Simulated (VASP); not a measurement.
Wanted: the native input for a VASP 6.6.1 run.

```yaml
Task: single point
Functional: LDA
Potentials_or_basis: VASP PAW LDA potentials, release 64 (Y_sv, Pd)
Cutoff: 520 eV
k_mesh: 4 × 4 × 4
Occupations: fermi-dirac, width 0.02 eV
Spin: no spin polarisation
Dipole_correction: no
Further_INCAR_settings: ALGO = Normal; EDIFF = 1e-06; NBANDS = 28
```

The structure of YPd3 lies in POSCAR:

```
YPd3
1.0
    4.0747687313      0.0000000000      0.0000000000
    0.0000000000      4.0747687313      0.0000000000
    0.0000000000      0.0000000000      4.0747687313
Y Pd
1 3
Direct
    0.9930500000      0.9899600000      0.9744700000
    0.9975000000      0.4609800000      0.4918200000
    0.5183600000      0.9635500000      0.5227500000
    0.4963100000      0.5300600000      0.0007300000
```

These files were run (other wordings do the same):

INCAR

```
SYSTEM = YPd3
  PREC = Accurate
  ENCUT = 520
  EDIFF = 1E-6
  ISMEAR = -1
  SIGMA = 0.02
  LREAL = .FALSE.
  LASPH = .TRUE.
  NELM = 60
  ALGO = Normal
  ISIF = 2
  LWAVE = .FALSE.
  LCHARG = .TRUE.
  LELF = .TRUE.
  LVHAR = .TRUE.
  NBANDS = 28
```

KPOINTS

```
Automatic mesh
0
G
  4 4 4
  0 0 0
```

Potentials or basis: VASP PAW LDA potentials, release 64 (Y_sv, Pd).

The run is started by

```console
$ cat potpaw_LDA.64/Y_sv/POTCAR potpaw_LDA.64/Pd/POTCAR > POTCAR
$ mpirun -np 1 vasp_std > vasp.out
```

Results of the run:

The pressure is -3.0 GPa and the largest force is 1.444 eV/Å.

Caveat: the k points lie up to 0.39 Å⁻¹ apart; forces of over 1 eV/Å act on the atoms, so gaps and moduli don't describe the material at rest.

Run time: 110 s on 1 thread of AMD EPYC 7R13 (shared host), peak memory 0.17 GiB.
